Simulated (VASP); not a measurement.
# W3C in VASP: notebook

W3C is run at these levels: PBEsol; tasks: single point.

Everything below comes from runs of VASP 6.6.1. Logs are shortened: lines on timing, memory, paths and dates and some standing lists are left out, and cuts for length are marked.

## Step 1: The cell of the first run

The cell holds a slab with vacuum, 4 atoms: a = 2.732 Å, b = 2.732 Å, c = 21.316 Å, α = 90.00°, β = 90.00°, γ = 109.47°.

## Step 2: Single point, PBEsol

File INCAR:

```
PREC = Accurate
ENCUT = 520
EDIFF = 1E-7
ISMEAR = 0
SIGMA = 0.1
LREAL = False
LASPH = True
NELM = 100
ALGO = Normal
ISIF = 2
LWAVE = False
LCHARG = True
LDIPOL = True
IDIPOL = 3
DIPOL = 0.5 0.5 0.344
GGA = PS
LELF = True
LVHAR = True
LVACPOTAV = True
NBANDS = 31
```

File KPOINTS:

```
Automatic mesh
0
Gamma
  10 10 1
```

File POSCAR:

```
W3C
1.0
    2.7317561349      0.0000000000      0.0000000000
   -0.9105853783      2.5755243833      0.0000000000
    0.0000000000      0.0000000000     21.3158546942
W C
3 1
Direct
    0.5000000000      0.5000000000      0.1876537468
    0.0000000000      0.0000000000      0.2888907691
    0.5000000000      0.5000000000      0.3901253228
    0.5000000000      0.5000000000      0.5088163177
```

Potentials or basis: VASP PAW PBE potentials, release 64 (W_sv, C).

Launch:

```
cat potpaw_PBE.64/W_sv/POTCAR potpaw_PBE.64/C/POTCAR > POTCAR
mpirun -np 1 vasp_std > vasp.out
```

OUTCAR:

```text
PREC = Accurate
   ENCUT = 520
   EDIFF = 1E-7
   ISMEAR = 0
   LREAL = False
   LASPH = True
   NELM = 100
   ISIF = 2
   GGA = PS

 ion  position               nearest neighbor table
   1  0.500  0.500  0.188-   2 2.67   2 2.67   2 3.10   2 3.10
   2  0.000  0.000  0.289-   3 2.67   3 2.67   1 2.67   1 2.67   3 3.10   3 3.10   1 3.10   1 3.10

   3  0.500  0.500  0.390-   4 2.53   2 2.67   2 2.67   2 3.10   2 3.10
   4  0.500  0.500  0.509-   3 2.53

  LATTYP: Found a base centered orthorhombic cell.
 ALAT       =     3.1543602796
 B/A-ratio  =     1.4142135624
 C/A-ratio  =     6.7575840439

  Lattice vectors:

 A1 = (   2.7317561349,   0.0000000000,   0.0000000000)
 A2 = (  -0.9105853783,   2.5755243833,   0.0000000000)
 A3 = (   0.0000000000,   0.0000000000,  21.3158546942)

Analysis of symmetry for initial positions (statically):
=====================================================================
 Subroutine PRICEL returns:
 Original cell was already a primitive cell.

 Routine SETGRP: Setting up the symmetry group for a
 base centered orthorhombic supercell.

 Subroutine GETGRP returns: Found  4 space group operations
 (whereof  4 operations were pure point group operations)
 out of a pool of  8 trial point group operations.

The static configuration has the point symmetry C_2v.

Analysis of symmetry for dynamics (positions and initial velocities):
=====================================================================
 Subroutine PRICEL returns:
 Original cell was already a primitive cell.

 Routine SETGRP: Setting up the symmetry group for a
 base centered orthorhombic supercell.

 Subroutine GETGRP returns: Found  4 space group operations
 (whereof  4 operations were pure point group operations)
 out of a pool of  8 trial point group operations.

The dynamic configuration has the point symmetry C_2v.

 Subroutine INISYM returns: Found  4 space group operations
 (whereof  4 operations are pure point group operations),
 and found     1 'primitive' translations

----------------------------------------------------------------------------------------

                                     Primitive cell

  volume of cell :     149.9721

  direct lattice vectors                    reciprocal lattice vectors
     2.731756135  0.000000000  0.000000000     0.366064887  0.129423482  0.000000000
    -0.910585378  2.575524383  0.000000000     0.000000000  0.388270446  0.000000000
     0.000000000  0.000000000 21.315854694     0.000000000  0.000000000  0.046913437

[... 93 lines left out ...]
   ISIF   =      2    stress and relaxation
   ISYM   =      2    0-nonsym 1-usesym 2-fastsym
   POTIM  = 0.5000    time-step for ionic-motion
   TEBEG  =    0.0;   TEEND  =   0.0 temperature during run
   PSTRESS=    0.0 pullay stress
   NELECT =      46.0000    total number of electrons
   NUPDOWN=      -1.0000    fix difference up-down
   EMIN   =  10.00;   EMAX   =-10.00  energy-range for DOS
   EFERMI =   0.00;   METHOD = LEGACY
   ISMEAR =     0;   SIGMA  =   0.10  broadening in eV -4-tet -1-fermi 0-gaus
   EFERMI_NEDOS =   21; number of points for ismear=-14 and -15
   IALGO  =     38    algorithm
   IMIX   =      4    mixing-type and parameters
     AMIX     =   0.40;   BMIX     =  1.00
     AMIX_MAG =   1.60;   BMIX_MAG =  1.00
  volume/ion in A,a.u.               =      37.49       253.02
  Fermi-wavevector in a.u.,A,eV,Ry     =   1.104055  2.086361 16.584647  1.218937
  Thomas-Fermi vector in A             =   2.240522
   LORBIT       =      0    0 simple, 1 ext, 2 COOP (PROOUT), +10 PAW based schemes
   GGA     = PS    functional components
   LHFCALC =     F    Hartree Fock is set to
   AEXX    =    0.0000 exact exchange contribution
   IVDW    =     0    specifies the selected vdW correction
   LEPSILON=     F    determine dielectric tensor
   LRPA    =     F    only Hartree local field effects (RPA)
 non-spin polarized calculation
 Gauss-broadening in eV      SIGMA  =   0.10
  energy-cutoff  :      520.00
  volume of cell :      149.97
 maximum number of plane-waves:      4078
   NGX = 11   NGY = 11   NGZ = 79

 dipolmoment           0.000000      0.000000     -0.034357 electrons x Angstroem

 number of electron      46.0000010 magnetization

 dipolmoment           0.000000      0.000000      0.078689 electrons x Angstroem

 Free energy of the ion-electron system (eV)
  ---------------------------------------------------
  ext. energy  EPLUGINS =         0.00000000
  ---------------------------------------------------
  free energy    TOTEN  =       -42.75097994 eV

  energy without entropy =      -42.73063620  energy(sigma->0) =      -42.74080807

 E-fermi :   0.1891     XC(G=0):  -6.1367

 val. band max:        0.1889417844   @ k =  -0.2000   0.1000   0.0000
 cond. band min:       0.2608900282   @ k =   0.4000   0.3000   0.0000
 fundamental gap:      0.0719482438
 Fermi energy:         0.1891264247

 k-point     1 :       0.0000    0.0000    0.0000
  band No.  band energies     occupation
      1     -73.8403      2.00000
      2     -73.7409      2.00000
      3     -73.6539      2.00000
      4     -38.5939      2.00000
      5     -38.0302      2.00000
      6     -37.8031      2.00000
[... 805 lines left out ...]
     30       4.1136      0.00000
     31       4.6795      0.00000

 [... further k-points ...]

------------------------ aborting loop because EDIFF is reached ----------------------------------------

  FORCE on cell =-STRESS in cart. coord.  units (eV):
  Direction    XX          YY          ZZ          XY          YZ          ZX
  --------------------------------------------------------------------------------------
  -------------------------------------------------------------------------------------
  Total       -5.0217949     -5.0175802     -5.7060339      0.0059605      0.0000000      0.0000000
  in kB      -53.6487008    -53.6036740    -60.9585444      0.0636774      0.0000000      0.0000000
  external PRESSURE =     -56.0703064 kB  Pullay stress =       0.0000000 kB

 VOLUME and BASIS-vectors are now :
 -----------------------------------------------------------------------------
  energy-cutoff  :      520.00
  volume of cell :      149.97
      direct lattice vectors                 reciprocal lattice vectors
     2.731756135  0.000000000  0.000000000     0.366064887  0.129423482  0.000000000
    -0.910585378  2.575524383  0.000000000     0.000000000  0.388270446  0.000000000
     0.000000000  0.000000000 21.315854694     0.000000000  0.000000000  0.046913437

 POSITION                                       TOTAL-FORCE (eV/Angst)
 -----------------------------------------------------------------------------------
      0.91059      1.28776      4.00000        -0.000000      0.000000      0.153568
      0.00000      0.00000      6.15795        -0.000000      0.000000     -0.882821
      0.91059      1.28776      8.31585        -0.000000      0.000000      3.462122
      0.91059      1.28776     10.84585         0.000000      0.000000     -2.732868
 -----------------------------------------------------------------------------------
    total drift:                                0.000000      0.000000     -0.000102

  FREE ENERGIE OF THE ION-ELECTRON SYSTEM (eV)
  ---------------------------------------------------
  free  energy   TOTEN  =       -42.7509799414 eV

  energy  without entropy=      -42.7306362028  energy(sigma->0) =      -42.74080807

 vacuum level on the upper side and lower side of the slab         7.093         5.069
```

OSZICAR:

```text
N       E                     dE             d eps       ncg     rms          rms(c)
DAV:   1     0.499616492546E+03    0.49962E+03   -0.28403E+04  2258   0.141E+03
DAV:   2    -0.254677429560E+02   -0.52508E+03   -0.51248E+03  2308   0.435E+02
DAV:   3    -0.445902325830E+02   -0.19122E+02   -0.18348E+02  2426   0.845E+01
[... 24 lines left out ...]
DAV:  28    -0.427509782393E+02   -0.98741E-06   -0.88025E-08  1480   0.132E-03    0.723E-04
DAV:  29    -0.427509793653E+02   -0.11259E-05   -0.12873E-07  1587   0.154E-03    0.389E-04
DAV:  30    -0.427509796394E+02   -0.27412E-06   -0.27994E-08  1276   0.750E-04    0.245E-04
DAV:  31    -0.427509798981E+02   -0.25874E-06   -0.19547E-08  1275   0.544E-04    0.241E-04
DAV:  32    -0.427509799414E+02   -0.43258E-07   -0.48675E-09  1081   0.504E-04
   1 F= -.42750980E+02 E0= -.42740808E+02  d E =-.203437E-01
```

stdout:

```text
POSCAR found type information on POSCAR W C
 POSCAR found :  2 types and       4 ions
 scaLAPACK will be used
 -----------------------------------------------------------------------------
|                                                                             |
[... 23 lines left out ...]
|     field-free region was found. Please increase the size of  your cell     |
|     in the dimension of the dipole correction to obtain accurate            |
|     workfunction values.                                                    |
|                                                                             |
 -----------------------------------------------------------------------------
```

It took 7 min on 1 thread of Intel Xeon 8259CL, shared host; peak memory 0.31 GiB.

Results:

```
Free energy            : -42.7510 eV
Largest force          : 3.462 eV/Å
Band gap on the k mesh : zero (bands 23 and 24 overlap by 1.23 eV)
```

Forces in eV/Å, atoms in the order of the input:
```
W    0.000  0.000  0.154
W    0.000  0.000 -0.883
W    0.000  0.000  3.462
C    0.000  0.000 -2.733
```

Levels at points of the mesh, in eV from the Fermi level:
| k point | band 19 | band 20 | band 21 | band 22 | band 23 | band 24 | band 25 | band 26 | band 27 | band 28 |
| --- | --- | --- | --- | --- | --- | --- | --- | --- | --- | --- |
| (0.00, 0.00, 0.00) | -2.24 | -1.33 | -1.25 | -0.86 | -0.57 | 0.46 | 1.79 | 2.00 | 2.00 | 2.36 |
| (0.50, 0.00, 0.00) | -3.04 | -1.95 | -1.58 | 0.16 | 0.40 | 1.72 | 1.87 | 2.09 | 2.32 | 2.87 |
| (0.50, 0.50, 0.00) | -2.88 | -1.87 | -0.20 | -0.04 | 0.74 | 1.04 | 1.40 | 2.17 | 2.66 | 3.84 |

Caveat: the PAW data sets were made with another functional, which shifts forces and pressure a little; spin-orbit coupling is left out, which moves the levels of the heavy elements.

## Step 3: Single point, PBEsol

File INCAR:

```
SYSTEM = W3C
ALGO = Normal
DIPOL = 0.5 0.5 0.354
EDIFF = 1E-7
ENCUT = 520
GGA = PS
IDIPOL = 3
ISIF = 2
ISMEAR = 0
LASPH = .TRUE.
LCHARG = .FALSE.
LDIPOL = .TRUE.
LREAL = .FALSE.
LWAVE = .FALSE.
NBANDS = 31
NELM = 60
PREC = Accurate
SIGMA = 0.1
```

File KPOINTS:

```
k-points
0
G
  10 10 1
  0 0 0
```

POSCAR, as its differences from that of step 2:

```diff
@@ -11,2 +11,2 @@
     0.5000000000      0.5000000000      0.3901253228
-    0.5000000000      0.5000000000      0.5088163177
+    0.5000000000      0.5000000000      0.5510384107
```

Potentials or basis: VASP PAW PBE potentials, release 64 (W_sv, C).

Launch:

```
cat potpaw_PBE.64/W_sv/POTCAR potpaw_PBE.64/C/POTCAR > POTCAR
mpirun -np 1 vasp_std > vasp.out
```

Run time: 9 min. Hardware: 1 thread of Intel Xeon 8259CL, shared host; peak memory 0.31 GiB.

The run converged. Its results:

| Property | Result |
| --- | --- |
| Free energy | -41.2958 eV |
| Largest force | 0.939 eV/Å |
| Band gap on the k mesh | zero (bands 23 and 24 overlap by 1.22 eV) |

Forces on the atoms (eV/Å):
```
W    0.000  0.000 -0.038
W    0.000  0.000 -0.140
W    0.000  0.000  0.939
C    0.000  0.000 -0.762
```

Levels at points of the mesh, in eV from the Fermi level:
| k point | band 20 | band 21 | band 22 | band 23 | band 24 | band 25 | band 26 | band 27 |
| --- | --- | --- | --- | --- | --- | --- | --- | --- |
| (0.00, 0.00, 0.00) | -1.31 | -1.28 | -0.95 | -0.59 | 0.07 | 1.52 | 2.05 | 2.11 |
| (0.50, 0.00, 0.00) | -2.18 | -1.51 | 0.10 | 0.32 | 1.53 | 1.68 | 2.28 | 2.30 |
| (0.50, 0.50, 0.00) | -1.84 | -0.04 | 0.46 | 0.54 | 0.82 | 1.26 | 1.74 | 2.45 |

Caveat: the PAW data sets were made with another functional, which shifts forces and pressure a little; spin-orbit coupling is left out, which moves the levels of the heavy elements.

The gap in the log of VASP goes by the Fermi energy; the results here count the filled bands.